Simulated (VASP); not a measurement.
# MoSe2 (P6_3/mmc) in VASP: notebook

Aim: see how the results for MoSe2 move with the level of theory and the settings. Levels: LDA, revPBE+D4. Tasks: single point.

Program: VASP 6.6.1. These are calculated values, not measurements. Logs are shortened: lines on timing, memory, paths and dates and some standing lists are left out, and cuts for length are marked.

## 1. The cell of the first run

It takes space group P6_3/mmc (No. 194, hexagonal). Conventional cell: a = 3.256 Å, b = 3.256 Å, c = 12.936 Å, α = 90.00°, β = 90.00°, γ = 120.00°. Mo (site symmetry -6m2) has 6 Se at 2.51 Å and 6 Mo at 3.26 Å within 3.3 Å. Within 3.4 Å of Se (site symmetry 3m) lie 3 Mo at 2.51 Å and 7 Se at 3.26 to 3.31 Å.

## 2. Single point, LDA, collinear spin (19.79 Å³/atom)

Input file INCAR:

```
PREC = Accurate
ENCUT = 500
EDIFF = 1E-6
ISMEAR = 0
SIGMA = 0.05
LREAL = F
LASPH = T
NELM = 200
ALGO = Normal
ISIF = 2
LWAVE = F
LCHARG = T
ISPIN = 2
MAGMOM = 0.05 0.05 0 0 0 0
LORBIT = 11
LMAXMIX = 4
GGA = CA
LELF = T
LVHAR = T
NBANDS = 39
GGA_COMPAT = F
```

Input file KPOINTS:

```
Automatic mesh
0
Gamma
  8 8 2
```

Input file POSCAR:

```
MoSe2
1.0
    3.2560023490      0.0000000000      0.0000000000
   -1.6280011745      2.8197807490      0.0000000000
    0.0000000000      0.0000000000     12.9359685271
Mo Se
2 4
Direct
    0.3333333333      0.6666666667      0.2500000000
    0.6666666667      0.3333333333      0.7500000000
    0.3333333333      0.6666666667      0.6219703795
    0.6666666667      0.3333333333      0.1219703795
    0.3333333333      0.6666666667      0.8780296205
    0.6666666667      0.3333333333      0.3780296205
```

Potentials or basis: VASP PAW LDA potentials, release 64 (Mo_sv, Se).

Launch:

```
$ cat potpaw_LDA.64/Mo_sv/POTCAR potpaw_LDA.64/Se/POTCAR > POTCAR
$ mpirun -np 1 vasp_std > vasp.out
```

OUTCAR:

```text
PREC = Accurate
   ENCUT = 500
   EDIFF = 1E-6
   ISMEAR = 0
   LREAL = F
   LASPH = T
   NELM = 200
   ISIF = 2
   ISPIN = 2
   LORBIT = 11
   GGA = CA

 ion  position               nearest neighbor table
   1  0.333  0.667  0.250-   4 2.51   6 2.51   4 2.51   6 2.51   4 2.51   6 2.51
   2  0.667  0.333  0.750-   3 2.51   5 2.51   3 2.51   5 2.51   3 2.51   5 2.51
   3  0.333  0.667  0.622-   2 2.51   2 2.51   2 2.51
   4  0.667  0.333  0.122-   1 2.51   1 2.51   1 2.51
   5  0.333  0.667  0.878-   2 2.51   2 2.51   2 2.51
   6  0.667  0.333  0.378-   1 2.51   1 2.51   1 2.51

  LATTYP: Found a hexagonal cell.
 ALAT       =     3.2560023490
 C/A-ratio  =     3.9729604406

  Lattice vectors:

 A1 = (   3.2560023490,   0.0000000000,   0.0000000000)
 A2 = (  -1.6280011745,   2.8197807490,   0.0000000000)
 A3 = (   0.0000000000,   0.0000000000,  12.9359685271)

Analysis of symmetry for initial positions (statically):
=====================================================================
 Subroutine PRICEL returns:
 Original cell was already a primitive cell.

 Routine SETGRP: Setting up the symmetry group for a
 hexagonal supercell.

 Subroutine GETGRP returns: Found 24 space group operations
 (whereof 12 operations were pure point group operations)
 out of a pool of 24 trial point group operations.

The static configuration has the point symmetry D_3d.
 The point group associated with its full space group is D_6h.

Analysis of symmetry for dynamics (positions and initial velocities):
=====================================================================
 Subroutine PRICEL returns:
 Original cell was already a primitive cell.

 Routine SETGRP: Setting up the symmetry group for a
 hexagonal supercell.

 Subroutine GETGRP returns: Found 24 space group operations
 (whereof 12 operations were pure point group operations)
 out of a pool of 24 trial point group operations.

The dynamic configuration has the point symmetry D_3d.
 The point group associated with its full space group is D_6h.

Analysis of structural, dynamic, and magnetic symmetry:
=====================================================================
 Subroutine PRICEL returns:
 Original cell was already a primitive cell.

 Routine SETGRP: Setting up the symmetry group for a
 hexagonal supercell.

[... 137 lines left out ...]
   LEPSILON=     F    determine dielectric tensor
   LRPA    =     F    only Hartree local field effects (RPA)
 spin polarized calculation
 Gauss-broadening in eV      SIGMA  =   0.05
  energy-cutoff  :      500.00
  volume of cell :      118.77
 maximum number of plane-waves:      3044
 NGX is ok and might be reduce to    24

 number of electron      51.9999999 magnetization       0.0003289

 Free energy of the ion-electron system (eV)
  ---------------------------------------------------
  ext. energy  EPLUGINS =         0.00000000
  ---------------------------------------------------
  free energy    TOTEN  =       -45.26380004 eV

  energy without entropy =      -45.26380004  energy(sigma->0) =      -45.26380004

 E-fermi :   6.9357     XC(G=0): -11.0246

 val. band max:        6.6255295209   @ k =   0.0000   0.0000   0.0000
 cond. band min:       7.5254792426   @ k =   0.2500   0.1250   0.0000
 fundamental gap:      0.8999497217
 Fermi energy:         6.9356795848

 spin component 1

 k-point     1 :       0.0000    0.0000    0.0000
  band No.  band energies     occupation
      1     -54.1605      1.00000
      2     -54.1605      1.00000
      3     -28.5499      1.00000
      4     -28.5499      1.00000
      5     -28.3166      1.00000
      6     -28.3166      1.00000
[... 809 lines left out ...]
     37      14.0210      0.00000
     38      14.0210      0.00000
 Fermi energy:         6.9356795848

 spin component 2

 k-point     1 :       0.0000    0.0000    0.0000
  band No.  band energies     occupation
      1     -54.1605      1.00000
      2     -54.1605      1.00000
      3     -28.5499      1.00000
      4     -28.5499      1.00000
      5     -28.3166      1.00000
      6     -28.3166      1.00000
[... 809 lines left out ...]
     37      14.0210      0.00000
     38      14.0210      0.00000
 [bands above 38 left out]

------------------------ aborting loop because EDIFF is reached ----------------------------------------

  FORCE on cell =-STRESS in cart. coord.  units (eV):
  Direction    XX          YY          ZZ          XY          YZ          ZX
  --------------------------------------------------------------------------------------
  -------------------------------------------------------------------------------------
  Total       -0.1626834     -0.1626834     -0.0383233      0.0000000      0.0000000     -0.0000000
  in kB       -2.1945970     -2.1945970     -0.5169809      0.0000000      0.0000000     -0.0000000
  external PRESSURE =      -1.6353916 kB  Pullay stress =       0.0000000 kB

 VOLUME and BASIS-vectors are now :
 -----------------------------------------------------------------------------
  energy-cutoff  :      500.00
  volume of cell :      118.77
      direct lattice vectors                 reciprocal lattice vectors
     3.256002349  0.000000000  0.000000000     0.307125086  0.177318751  0.000000000
    -1.628001175  2.819780749  0.000000000     0.000000000  0.354637502  0.000000000
     0.000000000  0.000000000 12.935968527     0.000000000  0.000000000  0.077303837

 POSITION                                       TOTAL-FORCE (eV/Angst)
 -----------------------------------------------------------------------------------
     -0.00000      1.87985      3.23399        -0.000000     -0.000000     -0.000000
      1.62800      0.93993      9.70198         0.000000      0.000000     -0.000000
     -0.00000      1.87985      8.04579         0.000000      0.000000     -0.076145
      1.62800      0.93993      1.57780        -0.000000     -0.000000     -0.076145
     -0.00000      1.87985     11.35816         0.000000      0.000000      0.076145
      1.62800      0.93993      4.89018        -0.000000     -0.000000      0.076145
 -----------------------------------------------------------------------------------
    total drift:                                0.000000     -0.000000      0.000000

  FREE ENERGIE OF THE ION-ELECTRON SYSTEM (eV)
  ---------------------------------------------------
  free  energy   TOTEN  =       -45.2638000425 eV

  energy  without entropy=      -45.2638000425  energy(sigma->0) =      -45.26380004

 total charge

# of ion       s       p       d       tot
------------------------------------------
    1        2.284   6.197   4.011  12.493
    2        2.284   6.197   4.011  12.493
    3        1.483   2.340   0.069   3.892
    4        1.483   2.340   0.069   3.892
    5        1.483   2.340   0.069   3.892
    6        1.483   2.340   0.069   3.892
--------------------------------------------------
tot         10.500  21.755   8.299  40.553

 magnetization (x)

# of ion       s       p       d       tot
------------------------------------------
    1       -0.000  -0.000  -0.000  -0.000
    2       -0.000  -0.000  -0.000  -0.000
    3       -0.000   0.000   0.000   0.000
    4       -0.000   0.000   0.000   0.000
    5       -0.000   0.000   0.000   0.000
    6       -0.000   0.000   0.000   0.000
--------------------------------------------------
tot         -0.000   0.000  -0.000  -0.000
```

OSZICAR:

```text
N       E                     dE             d eps       ncg     rms          rms(c)
DAV:   1     0.434269147238E+03    0.43427E+03   -0.27149E+04  3448   0.120E+03
DAV:   2    -0.244054078136E+02   -0.45867E+03   -0.44066E+03  3597   0.333E+02
DAV:   3    -0.469852031860E+02   -0.22580E+02   -0.22169E+02  3749   0.668E+01
DAV:   4    -0.472912006728E+02   -0.30600E+00   -0.30569E+00  3616   0.781E+00
DAV:   5    -0.472937381485E+02   -0.25375E-02   -0.25371E-02  3712   0.742E-01    0.276E+01
DAV:   6    -0.459407476394E+02    0.13530E+01   -0.68403E+00  3424   0.170E+01    0.720E+00
DAV:   7    -0.456123730210E+02    0.32837E+00   -0.39256E+00  3296   0.120E+01    0.735E+00
DAV:   8    -0.452669079659E+02    0.34547E+00   -0.56731E-01  3478   0.520E+00    0.161E+00
DAV:   9    -0.452670479637E+02   -0.14000E-03   -0.77511E-02  3577   0.115E+00    0.800E-01
DAV:  10    -0.452637666869E+02    0.32813E-02   -0.11376E-02  3519   0.668E-01    0.942E-02
DAV:  11    -0.452638155579E+02   -0.48871E-04   -0.80672E-04  3819   0.127E-01    0.480E-02
DAV:  12    -0.452638013771E+02    0.14181E-04   -0.54454E-05  3681   0.363E-02    0.259E-02
DAV:  13    -0.452637991444E+02    0.22326E-05   -0.15983E-05  3556   0.204E-02    0.107E-02
DAV:  14    -0.452638003049E+02   -0.11605E-05   -0.24113E-06  3007   0.701E-03    0.103E-02
DAV:  15    -0.452638000425E+02    0.26245E-06   -0.11023E-06  1961   0.653E-03
   1 F= -.45263800E+02 E0= -.45263800E+02  d E =-.428186E-20  mag=     0.0001
```

stdout:

```text
POSCAR found type information on POSCAR MoSe
 POSCAR found :  2 types and       6 ions
 scaLAPACK will be used
 LDA part: xc-table for (Slater(with rela. corr.)+CA(PZ))
 , standard interpolation
 POSCAR, INCAR and KPOINTS ok, starting setup
 FFT: planning ... GRIDC
 FFT: planning ... GRID_SOFT
 FFT: planning ... GRID
 WAVECAR not read
 entering main loop
```

Run time: 3.2 min. Hardware: 1 thread of Oxide Virtual Turin-like, shared host; peak memory 0.23 GiB.

What came out:

| Quantity | Value |
| --- | --- |
| Free energy | -45.2638 eV |
| Pressure | -0.2 GPa |
| Largest force | 0.076 eV/Å |
| Band gap on the k mesh | 0.90 eV (least direct gap 1.72 eV) |
| Net moment | 0.00 μB per cell |
| Valence electrons inside the program's atomic spheres | Mo 12.49; Se 3.89 |

Forces in eV/Å, atoms in the order of the input:
```
Mo   0.000  0.000  0.000
Mo   0.000  0.000  0.000
Se   0.000  0.000 -0.076
Se   0.000  0.000 -0.076
Se   0.000  0.000  0.076
Se   0.000  0.000  0.076
```

Levels at points of the mesh, in eV from the valence-band top:
Spin up:
| k point | band 24 | band 25 | band 26 | band 27 | band 28 | band 29 |
| --- | --- | --- | --- | --- | --- | --- |
| (0.00, 0.00, 0.00) | -1.19 | -0.83 | 0.00 | 2.60 | 2.60 | 2.66 |
| (0.50, 0.00, 0.00) | -1.11 | -1.10 | -0.85 | 1.63 | 1.68 | 1.88 |
| (0.00, 0.00, 0.50) | -1.52 | -0.20 | -0.20 | 2.61 | 2.61 | 2.61 |
| (0.50, 0.00, 0.50) | -1.14 | -0.98 | -0.98 | 1.65 | 1.65 | 2.08 |
Spin down:
| k point | band 22 | band 23 | band 24 | band 25 | band 26 | band 27 | band 28 | band 29 | band 30 | band 31 |
| --- | --- | --- | --- | --- | --- | --- | --- | --- | --- | --- |
| (0.00, 0.00, 0.00) | -1.50 | -1.50 | -1.19 | -0.83 | 0.00 | 2.60 | 2.60 | 2.66 | 2.66 | 2.80 |
| (0.50, 0.00, 0.00) | -2.23 | -1.19 | -1.11 | -1.10 | -0.85 | 1.63 | 1.68 | 1.88 | 2.24 | 2.74 |
| (0.00, 0.00, 0.50) | -1.52 | -1.52 | -1.52 | -0.20 | -0.20 | 2.61 | 2.61 | 2.61 | 2.61 | 2.91 |
| (0.50, 0.00, 0.50) | -2.39 | -1.14 | -1.14 | -0.98 | -0.98 | 1.65 | 1.65 | 2.08 | 2.08 | 3.21 |

A k mesh can miss the band edges. A hybrid or GW would open this gap; LDA tends to underestimate it.

## 3. Single point, revPBE+D4, collinear spin (19.88 Å³/atom)

This run uses another cell than the first one, of 19.88 Å³/atom.

INCAR, as its differences from that of step 2:

```diff
@@ -11,3 +11,3 @@
 LWAVE = F
-LCHARG = T
+LCHARG = F
 ISPIN = 2
@@ -16,5 +16,4 @@
 LMAXMIX = 4
-GGA = CA
-LELF = T
-LVHAR = T
+GGA = RE
+IVDW = 13
 NBANDS = 39
```

Input file KPOINTS:

```
regular mesh
0
Gamma
  8 8 2
```

Input file POSCAR:

```
MoSe2
1.0
    3.2848985693      0.0000000000      0.0000000000
   -1.6424492847      2.8448056099      0.0000000000
    0.0000000000      0.0000000000     12.7640339684
Mo Se
2 4
Direct
    0.3333333333      0.6666666667      0.2500000000
    0.6666666667      0.3333333333      0.7500000000
    0.3333333333      0.6666666667      0.6188154286
    0.6666666667      0.3333333333      0.1188154286
    0.3333333333      0.6666666667      0.8811845714
    0.6666666667      0.3333333333      0.3811845714
```

Potentials or basis: VASP PAW PBE potentials, release 64 (Mo_sv, Se).

Launch:

```
$ cat potpaw_PBE.64/Mo_sv/POTCAR potpaw_PBE.64/Se/POTCAR > POTCAR
$ mpirun -np 1 vasp_std > vasp.out
```

Run time: 4.6 min. Hardware: 1 thread of Oxide Virtual Turin-like, shared host; peak memory 0.29 GiB.

Results (log left out):

| Quantity | Value |
| --- | --- |
| Free energy | -42.4969 eV |
| Pressure | -1.2 GPa |
| Largest force | 0.028 eV/Å |
| Band gap on the k mesh | 0.87 eV (least direct gap 1.64 eV) |
| Net moment | 0.00 μB per cell |
| Valence electrons inside the program's atomic spheres | Mo 12.41; Se 3.88 |
| Dispersion energy per atom | -0.823 eV |

Forces on the atoms (eV/Å):
```
Mo   0.000  0.000  0.000
Mo   0.000  0.000  0.000
Se   0.000  0.000 -0.028
Se   0.000  0.000 -0.028
Se   0.000  0.000  0.028
Se   0.000  0.000  0.028
```

Stress tensor (GPa, compression positive):
```
-1.23  0.00  0.00
 0.00 -1.23  0.00
 0.00  0.00 -1.01
```

Levels at points of the mesh, in eV from the valence-band top:
Spin up:
```tsv
k point	band 22	band 23	band 24	band 25	band 26	band 27	band 28	band 29	band 30	band 31
(0.00, 0.00, 0.00)	-1.49	-1.49	-1.15	-0.70	0.00	2.45	2.45	2.53	2.53	2.59
(0.50, 0.00, 0.00)	-2.23	-1.22	-1.20	-1.11	-0.89	1.54	1.59	1.79	2.16	2.66
(0.00, 0.00, 0.50)	-1.52	-1.52	-1.52	-0.16	-0.16	2.47	2.47	2.47	2.47	2.74
(0.50, 0.00, 0.50)	-2.42	-1.15	-1.15	-1.04	-1.04	1.56	1.56	1.99	1.99	3.16
```
Spin down:
```
           k point  band 24  band 25  band 26  band 27  band 28  band 29
(0.00, 0.00, 0.00)    -1.15    -0.70     0.00     2.45     2.45     2.53
(0.50, 0.00, 0.00)    -1.20    -1.11    -0.89     1.54     1.59     1.79
(0.00, 0.00, 0.50)    -1.52    -0.16    -0.16     2.47     2.47     2.47
(0.50, 0.00, 0.50)    -1.15    -1.04    -1.04     1.56     1.56     1.99
```

Caveat: the PAW data sets were made with another functional, which shifts forces and pressure a little.

## 4. Single point, LDA, collinear spin (19.96 Å³/atom)

This run uses another cell than the first one, of 19.96 Å³/atom.

Input file INCAR:

```
  PREC = Accurate
  ENCUT = 500
  EDIFF = 1E-6
  ISMEAR = 0
  SIGMA = 0.05
  LREAL = F
  LASPH = T
  NELM = 200
  ALGO = Normal
  ISIF = 2
  LWAVE = F
  LCHARG = F
  ISPIN = 2
  MAGMOM = 0.05 0.05 0 0 0 0
  LORBIT = 11
  LMAXMIX = 4
  NBANDS = 39
  GGA_COMPAT = F
```

Input file KPOINTS:

```
Automatic mesh
0
Gamma
  8 8 2
```

Input file POSCAR:

```
MoSe2
1.0
    3.2598189614      0.0000000000      0.0000000000
   -1.6299094807      2.8230860323      0.0000000000
    0.0000000000      0.0000000000     13.0142377157
Mo Se
2 4
Direct
    0.3333333333      0.6666666667      0.2500000000
    0.6666666667      0.3333333333      0.7500000000
    0.3333333333      0.6666666667      0.6228184838
    0.6666666667      0.3333333333      0.1228184838
    0.3333333333      0.6666666667      0.8771815162
    0.6666666667      0.3333333333      0.3771815162
```

Potentials or basis: VASP PAW LDA potentials, release 64 (Mo_sv, Se).

Launch:

```
$ cat potpaw_LDA.64/Mo_sv/POTCAR potpaw_LDA.64/Se/POTCAR > POTCAR
$ mpirun -np 1 vasp_std > vasp.out
```

It took 4.6 min on 1 thread of Oxide Virtual Turin-like, shared host; peak memory 0.24 GiB.

The run converged. Its results:

| Property | Result |
| --- | --- |
| Free energy | -45.2593 eV |
| Pressure | -0.4 GPa |
| Largest force | 0.077 eV/Å |
| Band gap on the k mesh | 0.93 eV (least direct gap 1.72 eV) |
| Net moment | 0.00 μB per cell |
| Valence electrons inside the program's atomic spheres | Mo 12.49; Se 3.89 |

Forces on the atoms (eV/Å):
```
Mo   0.000  0.000  0.000
Mo   0.000  0.000  0.000
Se   0.000  0.000 -0.077
Se   0.000  0.000 -0.077
Se   0.000  0.000  0.077
Se   0.000  0.000  0.077
```

Stress tensor (GPa, compression positive):
```
-0.54  0.00  0.00
 0.00 -0.54  0.00
 0.00  0.00 -0.27
```

Levels at points of the mesh, in eV from the valence-band top:
Spin up:
```tsv
k point	band 23	band 24	band 25	band 26	band 27	band 28	band 29	band 30
(0.00, 0.00, 0.00)	-1.49	-1.15	-0.87	0.00	2.61	2.61	2.67	2.67
(0.50, 0.00, 0.00)	-1.16	-1.09	-1.08	-0.85	1.64	1.68	1.90	2.24
(0.00, 0.00, 0.50)	-1.51	-1.51	-0.20	-0.20	2.63	2.63	2.63	2.63
(0.50, 0.00, 0.50)	-1.12	-1.12	-0.97	-0.97	1.66	1.66	2.08	2.08
```
Spin down:
| k point | band 23 | band 24 | band 25 | band 26 | band 27 | band 28 | band 29 | band 30 |
| --- | --- | --- | --- | --- | --- | --- | --- | --- |
| (0.00, 0.00, 0.00) | -1.49 | -1.15 | -0.87 | 0.00 | 2.61 | 2.61 | 2.67 | 2.67 |
| (0.50, 0.00, 0.00) | -1.16 | -1.09 | -1.08 | -0.85 | 1.64 | 1.68 | 1.90 | 2.24 |
| (0.00, 0.00, 0.50) | -1.51 | -1.51 | -0.20 | -0.20 | 2.63 | 2.63 | 2.63 | 2.63 |
| (0.50, 0.00, 0.50) | -1.12 | -1.12 | -0.97 | -0.97 | 1.66 | 1.66 | 2.08 | 2.08 |

A k mesh can miss the band edges. As with any semilocal functional, this LDA gap is likely too small.

## 5. The runs side by side

```tsv
level	potentials or basis	cell	gap on the mesh (eV)	pressure (GPa)	moment (μB)	largest force (eV/Å)
LDA	VASP PAW LDA potentials, release 64 (Mo_sv, Se)	a = 3.256, b = 3.256, c = 12.936 Å, angles 90.0, 90.0, 120.0°, 6 atoms, atomic positions A	0.90	-0.2	0.00	0.08
revPBE+D4	VASP PAW PBE potentials, release 64 (Mo_sv, Se)	a = 3.285, b = 3.285, c = 12.764 Å, angles 90.0, 90.0, 120.0°, 6 atoms, atomic positions B	0.87	-1.2	0.00	0.03
LDA	VASP PAW LDA potentials, release 64 (Mo_sv, Se)	a = 3.260, b = 3.260, c = 13.014 Å, angles 90.0, 90.0, 120.0°, 6 atoms, atomic positions C	0.93	-0.4	0.00	0.08
```

Alike in all rows: task single point; spin collinear; k mesh 8 × 8 × 2; cutoff (eV) 500; smearing gaussian 0.05 eV.

Caveats: the PAW data sets were made with another functional, which shifts forces and pressure a little (at least some runs).

Absolute energies hang on the potentials; compare differences alone.
